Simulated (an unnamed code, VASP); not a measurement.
## Two plane-wave programs on LuH2

```
CELL_PARAMETERS angstrom
0.00000 2.51650 2.51650
2.51650 0.00000 2.51650
2.51650 2.51650 0.00000
ATOMIC_POSITIONS crystal
Lu 0.00000 0.00000 0.00000
H 0.25000 0.25000 0.25000
H 0.75000 0.75000 0.75000
```

Alike in both runs: task relaxation of cell and atoms; functional BLYP; dispersion D3(BJ); k mesh 11 × 11 × 11; occupations gaussian, width 0.1 eV; no spin polarisation.

```csv
,VASP,unnamed code
version,VASP 6.6.1,unnamed code
potentials or method,"VASP PAW PBE potentials, release 64 (Lu, H), cutoff 600 eV","plane waves, PAW"
valence electrons in the cell,27,27
```

VASP gave:

| Property | Result |
| --- | --- |
| relaxed volume (Å³/atom) | 10.13 |
| relaxed length of the cell vector where the two differ most in proportion (Å) | 3.502 |

Problem. Which values does the unnamed code return?

Solution. Relaxed volume (Å³/atom): 10.06; relaxed length of the cell vector where the two differ most in proportion (Å): 3.495.

VASP's potentials were made for PBE, not for BLYP.

Neither program's run includes spin-orbit coupling.
